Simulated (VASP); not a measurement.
Runs of VASP 6.6.1 on P3N. The structure is that of space group Pm-3m (No. 221), or close to it. The cells are those of the table. The cell was generated, and may not be a known phase.

| task | spin | cell | k mesh | gap on the mesh (eV) | pressure (GPa) | moment (μB) | relaxed volume (Å³/atom) |
| --- | --- | --- | --- | --- | --- | --- | --- |
| relaxation of cell and atoms | off | relaxed from a = 3.695 Å, 4 atoms | 6 × 6 × 6 | none | 0.3 | - | 12.44 |
| single point | collinear, ferromagnetic start | a = 4.102 Å, 4 atoms | 4 × 4 × 4 | none | (b) | 0.22 | - |
| single point | off | a = 3.678 Å, 4 atoms | 12 × 12 × 12 | none | (a) | - | - |
| relaxation of cell and atoms | collinear, ferromagnetic start | relaxed from a = 4.102 Å, 4 atoms | 4 × 4 × 4 | none | -0.1 | 0.00 | 12.59 |

Alike in all rows: level PBE; potentials or basis VASP PAW PBE potentials, release 64 (P, N); cutoff (eV) 600; smearing gaussian 0.1 eV.

Question: Estimate the missing entries.

Answer: (a) -0.3; (b) -18.6.

Caveats: some runs use coarse meshes; a moment this small can come from the mesh or the smearing (at least some runs); the volume moved by over 15 % at a fixed basis, so the end points are rough (at least some runs).

A gap of «none» marks levels without a gap at the run's occupations.

Wall-clock times with 4 atoms in the input: PBE cell relaxation (2 runs), 36 to 81 s each; PBE single point (2 runs), 34 s to 1.8 min each. They ran on one MPI rank of Intel Xeon (Emerald Rapids). Launch command: `mpirun -np 1 vasp_std > vasp.out`. The times give a sense of scale, and aren't a controlled comparison. The hosts were shared with other jobs.
